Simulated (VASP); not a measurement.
# CrRh3 (Pm-3m) in VASP: notebook

The runs below take CrRh3 through single point, with LDA.

Program: VASP 6.6.1. These are calculated values, not measurements. Logs are shortened: lines on timing, memory, paths and dates and some standing lists are left out, and cuts for length are marked.

**1. The cell of the first run**

Symmetry: Pm-3m, No. 221, cubic system. The conventional cell has a = 3.791 Å, b = 3.791 Å, c = 3.791 Å, α = 90.00°, β = 90.00°, γ = 90.00°. Cr (site symmetry m-3m) has 12 Rh at 2.68 Å within 3.5 Å. Rh (site symmetry 4/mmm) has 4 Cr at 2.68 Å and 8 Rh at 2.68 Å within 3.5 Å.

**2. Single point, LDA**

Input file INCAR:

```
SYSTEM = CrRh3
  PREC = Accurate
  ENCUT = 520
  EDIFF = 1E-6
  ISMEAR = -1
  SIGMA = 0.05
  LREAL = .FALSE.
  LASPH = .TRUE.
  NELM = 60
  ALGO = Normal
  ISIF = 2
  LWAVE = .FALSE.
  LCHARG = .FALSE.
  NBANDS = 36
```

Input file KPOINTS:

```
regular mesh
0
G
  8 8 8
  0 0 0
```

Input file POSCAR:

```
CrRh3
1.0
    3.7905530633      0.0000000000      0.0000000000
    0.0000000000      3.7905530633      0.0000000000
    0.0000000000      0.0000000000      3.7905530633
Cr Rh
1 3
Direct
    0.0000000000      0.0000000000      0.0000000000
    0.0000000000      0.5000000000      0.5000000000
    0.5000000000      0.5000000000      0.0000000000
    0.5000000000      0.0000000000      0.5000000000
```

Potentials or basis: VASP PAW LDA potentials, release 64 (Cr_pv, Rh_pv).

Started as:

```bash
cat potpaw_LDA.64/Cr_pv/POTCAR potpaw_LDA.64/Rh_pv/POTCAR > POTCAR
mpirun -np 1 vasp_std > vasp.out
```

OUTCAR:

```text
SYSTEM = CrRh3
   PREC = Accurate
   ENCUT = 520
   EDIFF = 1E-6
   ISMEAR = -1
   LREAL = .FALSE.
   LASPH = .TRUE.
   NELM = 60
   ISIF = 2

 ion  position               nearest neighbor table
   1  0.000  0.000  0.000-   2 2.68   3 2.68   4 2.68   2 2.68   4 2.68   2 2.68   3 2.68   2 2.68
                             3 2.68   4 2.68   4 2.68   3 2.68
   2  0.000  0.500  0.500-   1 2.68   3 2.68   4 2.68   1 2.68   3 2.68   1 2.68   4 2.68   1 2.68
                             3 2.68   4 2.68   3 2.68   4 2.68
   3  0.500  0.500  0.000-   1 2.68   2 2.68   4 2.68   2 2.68   4 2.68   1 2.68   4 2.68   4 2.68
                             1 2.68   2 2.68   2 2.68   1 2.68
   4  0.500  0.000  0.500-   1 2.68   2 2.68   3 2.68   1 2.68   3 2.68   2 2.68   3 2.68   3 2.68
                             1 2.68   2 2.68   1 2.68   2 2.68

  LATTYP: Found a simple cubic cell.
 ALAT       =     3.7905530633

  Lattice vectors:

 A1 = (   3.7905530633,   0.0000000000,   0.0000000000)
 A2 = (   0.0000000000,   3.7905530633,   0.0000000000)
 A3 = (   0.0000000000,   0.0000000000,   3.7905530633)

Analysis of symmetry for initial positions (statically):
=====================================================================
 Subroutine PRICEL returns:
 Original cell was already a primitive cell.

 Routine SETGRP: Setting up the symmetry group for a
 simple cubic supercell.

 Subroutine GETGRP returns: Found 48 space group operations
 (whereof 48 operations were pure point group operations)
 out of a pool of 48 trial point group operations.

The static configuration has the point symmetry O_h .

Analysis of symmetry for dynamics (positions and initial velocities):
=====================================================================
 Subroutine PRICEL returns:
 Original cell was already a primitive cell.

 Routine SETGRP: Setting up the symmetry group for a
 simple cubic supercell.

 Subroutine GETGRP returns: Found 48 space group operations
 (whereof 48 operations were pure point group operations)
 out of a pool of 48 trial point group operations.

The dynamic configuration has the point symmetry O_h .

 Subroutine INISYM returns: Found 48 space group operations
 (whereof 48 operations are pure point group operations),
 and found     1 'primitive' translations

----------------------------------------------------------------------------------------

                                     Primitive cell

  volume of cell :      54.4638

  direct lattice vectors                    reciprocal lattice vectors
     3.790553063  0.000000000  0.000000000     0.263813745  0.000000000  0.000000000
     0.000000000  3.790553063  0.000000000     0.000000000  0.263813745  0.000000000
     0.000000000  0.000000000  3.790553063     0.000000000  0.000000000  0.263813745

  length of vectors
     3.790553063  3.790553063  3.790553063     0.263813745  0.263813745  0.263813745

  position of ions in fractional coordinates (direct lattice)
     0.000000000  0.000000000  0.000000000
     0.000000000  0.500000000  0.500000000
     0.500000000  0.500000000  0.000000000
     0.500000000  0.000000000  0.500000000

  ion indices of the primitive-cell ions
   primitive index   ion index
                 1           1
                 2           2
                 3           3
                 4           4

----------------------------------------------------------------------------------------

 KPOINTS: regular mesh

Automatic generation of k-mesh.
 Grid dimensions read from file:
 generate k-points for:    8    8    8

 Generating k-lattice:

  Cartesian coordinates                     Fractional coordinates (reciprocal lattice)
     0.032976718  0.000000000  0.000000000     0.125000000  0.000000000  0.000000000
     0.000000000  0.032976718  0.000000000     0.000000000  0.125000000  0.000000000
     0.000000000  0.000000000  0.032976718     0.000000000  0.000000000  0.125000000

  Length of vectors
     0.032976718  0.032976718  0.032976718

  Shift w.r.t. Gamma in fractional coordinates (k-lattice)
     0.000000000  0.000000000  0.000000000

 Subroutine IBZKPT returns following result:
 ===========================================

 Found     35 irreducible k-points:

 Following reciprocal coordinates:
            Coordinates               Weight
  0.000000  0.000000  0.000000      1.000000
  0.125000  0.000000  0.000000      6.000000
  0.250000  0.000000  0.000000      6.000000
  0.375000  0.000000  0.000000      6.000000
  0.500000  0.000000  0.000000      3.000000
  0.125000  0.125000  0.000000     12.000000
[... 16 lines left out ...]
  0.375000  0.375000  0.125000     24.000000
  0.500000  0.375000  0.125000     24.000000
 [... further k-points ...]
   k-points           NKPTS =     35   k-points in BZ     NKDIM =     35   number of bands    NBANDS=     36
   number of dos      NEDOS =    301   number of ions     NIONS =      4
   total plane-waves  NPLWV =  21952
   dimension x,y,z NGX =    28 NGY =   28 NGZ =   28
   dimension x,y,z NGXF=    56 NGYF=   56 NGZF=   56
   ions per type =               1   3
   NGX,Y,Z   is equivalent  to a cutoff of  12.28, 12.28, 12.28 a.u.
   NGXF,Y,Z  is equivalent  to a cutoff of  24.56, 24.56, 24.56 a.u.
 SYSTEM =  CrRh3
   PREC   = accura    normal or accurate (medium, high low for compatibility)
   ISTART =      0    job   : 0-new  1-cont  2-samecut
   ICHARG =      2    charge: 1-file 2-atom 10-const
   ISPIN  =      1    spin polarized calculation?
   LNONCOLLINEAR =      F non collinear calculations
   LSORBIT =      F    spin-orbit coupling
   LASPH  =      T    aspherical Exc in radial PAW
   ENCUT  =  520.0 eV  38.22 Ry    6.18 a.u.   7.05  7.05  7.05*2*pi/ulx,y,z
   NELM   =     60;   NELMIN=  2; NELMDL= -5     # of ELM steps
   EDIFF  = 0.1E-05   stopping-criterion for ELM
   LREAL  =      F    real-space projection
   EDIFFG = 0.1E-04   stopping-criterion for IOM
   NSW    =      0    number of steps for IOM
   IBRION =     -1    ionic relax: 0-MD 1-quasi-New 2-CG
   NFREE  =      0    steps in history (QN), initial steepest desc. (CG)
   ISIF   =      2    stress and relaxation
   ISYM   =      2    0-nonsym 1-usesym 2-fastsym
   POTIM  = 0.5000    time-step for ionic-motion
   TEBEG  =    0.0;   TEEND  =   0.0 temperature during run
   PSTRESS=    0.0 pullay stress
   NELECT =      57.0000    total number of electrons
   NUPDOWN=      -1.0000    fix difference up-down
   EMIN   =  10.00;   EMAX   =-10.00  energy-range for DOS
   EFERMI =   0.00;   METHOD = LEGACY
   ISMEAR =    -1;   SIGMA  =   0.05  broadening in eV -4-tet -1-fermi 0-gaus
   EFERMI_NEDOS =   21; number of points for ismear=-14 and -15
   IALGO  =     38    algorithm
   IMIX   =      4    mixing-type and parameters
     AMIX     =   0.40;   BMIX     =  1.00
     AMIX_MAG =   1.60;   BMIX_MAG =  1.00
  volume/ion in A,a.u.               =      13.62        91.88
  Fermi-wavevector in a.u.,A,eV,Ry     =   1.662126  3.140962 37.588297  2.762662
  Thomas-Fermi vector in A             =   2.749070
   LORBIT       =      0    0 simple, 1 ext, 2 COOP (PROOUT), +10 PAW based schemes
   GGA     = CA    functional components
   LHFCALC =     F    Hartree Fock is set to
   AEXX    =    0.0000 exact exchange contribution
   IVDW    =     0    specifies the selected vdW correction
   LEPSILON=     F    determine dielectric tensor
   LRPA    =     F    only Hartree local field effects (RPA)
 non-spin polarized calculation
  energy-cutoff  :      520.00
  volume of cell :       54.46
 maximum number of plane-waves:      1492
   NGX = 15   NGY = 15   NGZ = 15

 number of electron      57.0000025 magnetization

 Free energy of the ion-electron system (eV)
  ---------------------------------------------------
  ext. energy  EPLUGINS =         0.00000000
  ---------------------------------------------------
  free energy    TOTEN  =       -36.78588440 eV

  energy without entropy =      -36.73500006  energy(sigma->0) =      -36.76044223

 E-fermi :  11.0841     XC(G=0): -14.0788

 val. band max:       11.0820521060   @ k =   0.3750   0.0000   0.0000
 cond. band min:      11.0941852700   @ k =   0.5000   0.1250   0.0000
 fundamental gap:      0.0121331640
 Fermi energy:        11.0840923516

 k-point     1 :       0.0000    0.0000    0.0000
  band No.  band energies     occupation
      1     -35.6525      2.00000
      2     -35.6525      2.00000
      3     -35.6525      2.00000
      4     -35.3340      2.00000
      5     -35.3340      2.00000
      6     -35.3340      2.00000
[... 28 lines left out ...]
     35      14.2052      0.00000
     36      14.2052      0.00000

 k-point     2 :       0.1250    0.0000    0.0000
  band No.  band energies     occupation
      1     -35.6408      2.00000
      2     -35.6408      2.00000
      3     -35.6338      2.00000
      4     -35.3375      2.00000
      5     -35.3375      2.00000
      6     -35.3352      2.00000
[... 28 lines left out ...]
     35      15.2250      0.00000
     36      15.2250      0.00000

 k-point     3 :       0.2500    0.0000    0.0000
  band No.  band energies     occupation
      1     -35.6091      2.00000
      2     -35.6091      2.00000
      3     -35.5801      2.00000
      4     -35.3494      2.00000
      5     -35.3494      2.00000
      6     -35.3380      2.00000
[... 28 lines left out ...]
     35      16.0484      0.00000
     36      16.8915      0.00000
[... 742 lines left out ...]
 k-point    23 :       0.3750    0.3750    0.1250
  band No.  band energies     occupation
      1     -35.6413      2.00000
      2     -35.5668      2.00000
      3     -35.4734      2.00000
      4     -35.4551      2.00000
      5     -35.3721      2.00000
      6     -35.3140      2.00000
[... 28 lines left out ...]
     35      14.2064      0.00000
     36      16.0474      0.00000

 k-point    24 :       0.5000    0.3750    0.1250
  band No.  band energies     occupation
      1     -35.6342      2.00000
      2     -35.5906      2.00000
      3     -35.4738      2.00000
      4     -35.4617      2.00000
      5     -35.3621      2.00000
      6     -35.2974      2.00000
[... 28 lines left out ...]
     35      15.2922      0.00000
     36      15.3180      0.00000

 [... further k-points ...]

------------------------ aborting loop because EDIFF is reached ----------------------------------------

  FORCE on cell =-STRESS in cart. coord.  units (eV):
  Direction    XX          YY          ZZ          XY          YZ          ZX
  --------------------------------------------------------------------------------------
  -------------------------------------------------------------------------------------
  Total       -6.1942152     -6.1942152     -6.1942152      0.0000000      0.0000000      0.0000000
  in kB     -182.2170992   -182.2170992   -182.2170992      0.0000000      0.0000000      0.0000000
  external PRESSURE =    -182.2170992 kB  Pullay stress =       0.0000000 kB

 VOLUME and BASIS-vectors are now :
 -----------------------------------------------------------------------------
  energy-cutoff  :      520.00
  volume of cell :       54.46
      direct lattice vectors                 reciprocal lattice vectors
     3.790553063  0.000000000  0.000000000     0.263813745  0.000000000  0.000000000
     0.000000000  3.790553063  0.000000000     0.000000000  0.263813745  0.000000000
     0.000000000  0.000000000  3.790553063     0.000000000  0.000000000  0.263813745

 POSITION                                       TOTAL-FORCE (eV/Angst)
 -----------------------------------------------------------------------------------
      0.00000      0.00000      0.00000         0.000000      0.000000      0.000000
      0.00000      1.89528      1.89528         0.000000      0.000000      0.000000
      1.89528      1.89528      0.00000         0.000000      0.000000      0.000000
      1.89528      0.00000      1.89528         0.000000      0.000000      0.000000
 -----------------------------------------------------------------------------------
    total drift:                                0.000000      0.000000      0.000000

  FREE ENERGIE OF THE ION-ELECTRON SYSTEM (eV)
  ---------------------------------------------------
  free  energy   TOTEN  =       -36.7858844048 eV

  energy  without entropy=      -36.7350000562  energy(sigma->0) =      -36.76044223
```

It took 54 s on 1 thread of Intel Xeon Platinum 8259CL at 2.50GHz (Skylake/Cascade Lake), shared host; peak memory 0.17 GiB.

What came out:

```
Free energy            : -36.7859 eV
Pressure               : -18.2 GPa
Band gap on the k mesh : zero (an odd number of electrons rules out a gap without spin polarisation)
```

Levels at points of the mesh, in eV from the Fermi level:
| k point | band 26 | band 27 | band 28 | band 29 | band 30 | band 31 |
| --- | --- | --- | --- | --- | --- | --- |
| (0.00, 0.00, 0.00) | 1.07 | 1.07 | 1.07 | 1.07 | 1.07 | 1.49 |
| (0.50, 0.00, 0.00) | -1.42 | -1.15 | -0.34 | -0.34 | -0.18 | -0.05 |
| (0.50, 0.50, 0.00) | -1.84 | -1.84 | -1.07 | -0.99 | -0.24 | -0.06 |
| (0.50, 0.50, 0.50) | 0.54 | 0.54 | 0.64 | 0.64 | 0.64 | 0.83 |

Caveat: the cell stands under tension; the run has no spin polarisation. Spin polarisation is off, so any magnetic state and its effect on volume and gap are missing.

**3. Single point, LDA, collinear spin, ferromagnetic start**

Input file INCAR:

```
ALGO = Normal
EDIFF = 1E-7
ENCUT = 520
ISIF = 2
ISMEAR = -1
ISPIN = 2
LASPH = True
LCHARG = False
LMAXMIX = 4
LORBIT = 11
LREAL = False
LWAVE = False
MAGMOM = 3 1 1 1
NBANDS = 40
NELM = 150
PREC = Accurate
SIGMA = 0.05
```

Input file KPOINTS:

```
k-points
0
Gamma
  8 8 8
```

POSCAR is that of step 2.

Potentials or basis: VASP PAW LDA potentials, release 64 (Cr_pv, Rh_pv).

Started as:

```bash
cat potpaw_LDA.64/Cr_pv/POTCAR potpaw_LDA.64/Rh_pv/POTCAR > POTCAR
mpirun -np 1 vasp_std > vasp.out
```

Run time: 4.1 min. Hardware: 1 thread of Intel Xeon Platinum 8259CL at 2.50GHz (Skylake/Cascade Lake), shared host; peak memory 0.23 GiB.

It converged, with:

| Quantity | Value |
| --- | --- |
| Free energy | -36.7859 eV |
| Pressure | -18.2 GPa |
| Net moment | 0.00 μB per cell |
| Valence electrons inside the program's atomic spheres | Cr 10.71; Rh 13.82 |

Levels at points of the mesh, in eV from the Fermi level:
Spin up:
| k point | band 26 | band 27 | band 28 | band 29 | band 30 | band 31 |
| --- | --- | --- | --- | --- | --- | --- |
| (0.00, 0.00, 0.00) | 1.07 | 1.07 | 1.07 | 1.07 | 1.07 | 1.49 |
| (0.50, 0.00, 0.00) | -1.42 | -1.15 | -0.34 | -0.34 | -0.18 | -0.05 |
| (0.50, 0.50, 0.00) | -1.85 | -1.85 | -1.07 | -0.99 | -0.23 | -0.06 |
| (0.50, 0.50, 0.50) | 0.54 | 0.54 | 0.64 | 0.64 | 0.64 | 0.82 |
Spin down:
| k point | band 25 | band 26 | band 27 | band 28 | band 29 | band 30 | band 31 | band 32 |
| --- | --- | --- | --- | --- | --- | --- | --- | --- |
| (0.00, 0.00, 0.00) | 0.61 | 1.07 | 1.07 | 1.07 | 1.07 | 1.07 | 1.49 | 1.49 |
| (0.50, 0.00, 0.00) | -1.42 | -1.42 | -1.15 | -0.34 | -0.34 | -0.18 | -0.05 | 0.51 |
| (0.50, 0.50, 0.00) | -1.89 | -1.85 | -1.85 | -1.07 | -0.99 | -0.23 | -0.06 | -0.06 |
| (0.50, 0.50, 0.50) | 0.54 | 0.54 | 0.54 | 0.64 | 0.64 | 0.64 | 0.82 | 1.10 |

Caveat: the cell stands under tension; an empty level that is flat over the whole mesh can mark a ghost state of the potentials, or a narrow d or f band.

**4. Single point, LDA, collinear spin, antiferromagnetic start**

Input file INCAR:

```
SYSTEM = CrRh3
ALGO     = Normal         ! electronic algorithm
EDIFF    = 1E-6           ! SCF threshold, eV
ENCUT    = 520            ! plane-wave cutoff, eV
ISIF     = 2              ! what is computed and relaxed
ISMEAR   = -1             ! smearing method
ISPIN    = 2              ! spin polarisation
LASPH    = .True.         ! aspherical terms in the spheres
LCHARG   = .False.        ! write CHGCAR
LMAXMIX  = 4              ! l up to which the mixer works
LORBIT   = 11             ! projections on sites
LREAL    = .False.        ! projectors in reciprocal space
LWAVE    = .False.        ! write WAVECAR
MAGMOM   = 3 -1 -1 -1     ! initial moments
NBANDS   = 40             ! bands
NELM     = 150            ! most SCF steps
PREC     = Accurate       ! precision mode
SIGMA    = 0.05           ! smearing width, eV
```

Input file KPOINTS:

```
k-points
0
Gamma
  8 8 8
  0 0 0
```

POSCAR is that of step 3.

Started as:

```bash
cat potpaw_LDA.64/Cr_pv/POTCAR potpaw_LDA.64/Rh_pv/POTCAR > POTCAR
mpirun -np 1 vasp_std > vasp.out
```

Run time: 4.5 min. Hardware: 1 thread of Intel Xeon Platinum 8259CL at 2.50GHz (Skylake/Cascade Lake), shared host; peak memory 0.23 GiB.

The run converged. Its results:

| Quantity | Value |
| --- | --- |
| Free energy | -36.7859 eV |
| Pressure | -18.1 GPa |
| Net moment | 0.00 μB per cell |
| Valence electrons inside the program's atomic spheres | Cr 10.71; Rh 13.82 |

Levels at points of the mesh, in eV from the Fermi level:
Spin up:
```tsv
k point	band 25	band 26	band 27	band 28	band 29	band 30	band 31	band 32
(0.00, 0.00, 0.00)	0.61	1.07	1.07	1.07	1.07	1.07	1.49	1.49
(0.50, 0.00, 0.00)	-1.42	-1.42	-1.15	-0.34	-0.34	-0.18	-0.05	0.51
(0.50, 0.50, 0.00)	-1.89	-1.84	-1.84	-1.07	-0.99	-0.24	-0.06	-0.06
(0.50, 0.50, 0.50)	0.54	0.54	0.54	0.64	0.64	0.64	0.82	1.10
```
Spin down:
| k point | band 24 | band 25 | band 26 | band 27 | band 28 | band 29 | band 30 | band 31 | band 32 | band 33 |
| --- | --- | --- | --- | --- | --- | --- | --- | --- | --- | --- |
| (0.00, 0.00, 0.00) | -0.60 | 0.61 | 1.07 | 1.07 | 1.07 | 1.07 | 1.07 | 1.50 | 1.50 | 1.50 |
| (0.50, 0.00, 0.00) | -1.62 | -1.42 | -1.42 | -1.15 | -0.34 | -0.34 | -0.18 | -0.05 | 0.51 | 1.07 |
| (0.50, 0.50, 0.00) | -1.94 | -1.89 | -1.85 | -1.85 | -1.07 | -0.99 | -0.23 | -0.06 | -0.06 | 3.02 |
| (0.50, 0.50, 0.50) | -2.09 | 0.54 | 0.54 | 0.54 | 0.64 | 0.64 | 0.64 | 0.82 | 1.10 | 1.10 |

Caveat: the cell stands under tension; an empty level that is flat over the whole mesh can mark a ghost state of the potentials, or a narrow d or f band.
